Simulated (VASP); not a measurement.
**Co4Si8H (a cell with a defect): single point with PBE**

Co4Si8H (a cell with a defect):

```
CELL_PARAMETERS angstrom
5.36029 0.00000 0.00000
0.00000 5.36029 0.00000
0.00000 0.00000 5.36029
ATOMIC_POSITIONS crystal
Co 0.98417 0.00109 0.00603
Co 0.98426 0.50581 0.50137
Co 0.48384 0.99955 0.50009
Co 0.48420 0.50437 0.00494
Si 0.20544 0.26548 0.76610
Si 0.23446 0.75235 0.25316
Si 0.73421 0.25241 0.25488
Si 0.73398 0.75384 0.75351
Si 0.23408 0.25446 0.25501
Si 0.23404 0.75517 0.75433
Si 0.76334 0.26852 0.76833
Si 0.73383 0.75424 0.25407
H 0.48519 0.19605 0.69832
```

```json
{
 "Program": "VASP 6.6.1",
 "Task": "single point",
 "Functional": "PBE",
 "Potentials or basis": "VASP PAW PBE potentials, release 64 (Co, Si, H)",
 "Cutoff": "520 eV",
 "k mesh": "3 × 3 × 3",
 "Occupations": "methfessel-paxton, width 0.1 eV",
 "Spin": "no spin polarisation",
 "Dipole correction": "no",
 "Further INCAR settings": "ALGO = Normal; EDIFF = 1e-06; NBANDS = 46"
}
```

```json
{
 "Pressure": "5.3 GPa",
 "Largest force": "0.038 eV/Å",
 "Band gap on the k mesh": "zero (an odd number of electrons rules out a gap without spin polarisation)"
}
```

Forces in eV/Å, atoms in the order of the input:
```
Co  -0.004 -0.017  0.013
Co  -0.007  0.009 -0.013
Co  -0.007  0.010 -0.003
Co   0.003  0.006  0.000
Si  -0.014  0.005 -0.010
Si  -0.018  0.007 -0.006
Si   0.013  0.014 -0.017
Si   0.022 -0.007 -0.004
Si  -0.011 -0.005 -0.002
Si  -0.016 -0.017  0.009
Si   0.034  0.009  0.014
Si   0.017 -0.012  0.001
H   -0.012 -0.001  0.016
```

Stress tensor (GPa, compression positive):
```
10.98 -0.12 -0.40
-0.12  2.42 -0.81
-0.40 -0.81  2.38
```

Levels at points of the mesh, in eV from the Fermi level:
```
           k point  band 32  band 33  band 34  band 35  band 36  band 37  band 38  band 39
(0.00, 0.00, 0.00)    -1.65    -1.58     0.17     1.08     1.19     1.29     2.04     2.54
```

It took 91 s on 1 thread of AMD EPYC 9R45 96-Core Processor (Zen 5), with other jobs on the host, peak memory 0.24 GiB.

Caveat: the k points lie up to 0.39 Å⁻¹ apart, too coarse for converged energies and pressures of a metal; the run has no spin polarisation. Spin polarisation is off, so any magnetic state and its effect on volume and gap are missing.
